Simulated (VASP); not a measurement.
Wanted: the native input for a VASP 6.6.1 run.

- Task: single point
- Functional: PBEsol
- Dispersion: D3(BJ)
- Potentials or basis: VASP PAW PBE potentials, release 64 (Cu)
- Cutoff: 600 eV
- k mesh: 9 × 9 × 3
- Occupations: gaussian, width 0.05 eV
- Spin: no spin polarisation
- Dipole correction: no
- Further INCAR settings: ALGO = Normal; EDIFF = 1e-06; NBANDS = 30

The structure of Cu lies in POSCAR:

```
Cu
1.0
    2.4778259997      0.0000000000      0.0000000000
   -1.2389129999      2.1458602619      0.0000000000
    0.0000000000      0.0000000000      8.1348593579
Cu
4
Direct
    0.0000000000      0.0000000000      0.0000000000
    0.3333333333      0.6666666667      0.2500000000
    0.0000000000      0.0000000000      0.5000000000
    0.6666666667      0.3333333333      0.7500000000
```

This isn't the form of Cu at room conditions, which is fcc.

One way to write it, as run:

INCAR

```
SYSTEM = Cu
PREC = Accurate
ENCUT = 600
EDIFF = 1E-6
ISMEAR = 0
SIGMA = 0.05
LREAL = .FALSE.
LASPH = .TRUE.
NELM = 120
ALGO = Normal
ISIF = 2
LWAVE = .FALSE.
LCHARG = .FALSE.
GGA = PS
IVDW = 12
NBANDS = 30
GGA_COMPAT = .FALSE.
```

KPOINTS

```
regular mesh
0
G
  9 9 3
  0 0 0
```

Potentials or basis: VASP PAW PBE potentials, release 64 (Cu).

Command:

```console
$ cat potpaw_PBE.64/Cu/POTCAR > POTCAR
$ mpirun -np 1 vasp_std > vasp.out
```

Results of the run:

* Pressure: 0.7 GPa
* Band gap on the k mesh: zero (bands 22 and 23 overlap by 5.32 eV)
* Dispersion energy per atom: -0.573 eV

Caveat: the PAW data sets were made with another functional, which shifts forces and pressure a little.

Run time: 42 s on 1 thread of Intel(R) Xeon(R) 6975P-C (Granite Rapids), on a shared host, peak memory 0.18 GiB.
